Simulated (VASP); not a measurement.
Runs of VASP 6.6.1 on BeTe. The structure is that of space group F-43m (No. 216), or close to it. The cells are those of the table. 

| level | cell | k mesh | gap on the mesh (eV) | pressure (GPa) |
| --- | --- | --- | --- | --- |
| PBE | a = 4.076, b = 4.000 Å, angles 60.6, 58.8, 60.6°, 2 atoms | 4 × 4 × 4 | (c) | -1.2 |
| r2SCAN | a = 4.076, b = 4.000 Å, angles 60.6, 58.8, 60.6°, 2 atoms | 8 × 8 × 8 | (b) | -1.9 |
| PBE | a = 4.000 Å, angles 60.0°, 2 atoms | 4 × 4 × 4 | 2.00 | 0.8 |
| PBE | a = 4.001, b = 4.001, c = 3.940 Å, angles 60.5, 60.5, 61.0°, 2 atoms | 4 × 4 × 4 | 1.83 | 0.8 |
| r2SCAN | a = 4.000 Å, angles 60.0°, 2 atoms | 8 × 8 × 8 | (a) | 0.2 |

Alike in all rows: task single point; potentials or basis VASP PAW PBE potentials, release 64 (Be, Te); no spin polarisation; cutoff (eV) 520; smearing gaussian 0.01 eV.

Question: Fill in the values left out.

Answer: (a) 2.37; (b) 2.31; (c) 1.94.

Caveats: some runs use coarse meshes; spin-orbit coupling is left out, which moves the levels of the heavy elements; the PAW data sets were made with another functional, which shifts forces and pressure a little (some runs).

A k mesh can miss the band edges, and the runs leave out spin-orbit coupling on Te.

Wall times with 2 atoms in the input: PBE single point (3 runs), 6.6 to 11 s each; r2SCAN single point (2 runs), 72 s to 2.7 min each. They ran on one MPI rank of AMD EPYC 7R43 (Zen 3). Launch command: `mpirun -np 1 vasp_std > vasp.out`. This isn't a like-for-like benchmark. The hosts were shared, so the times are rough.
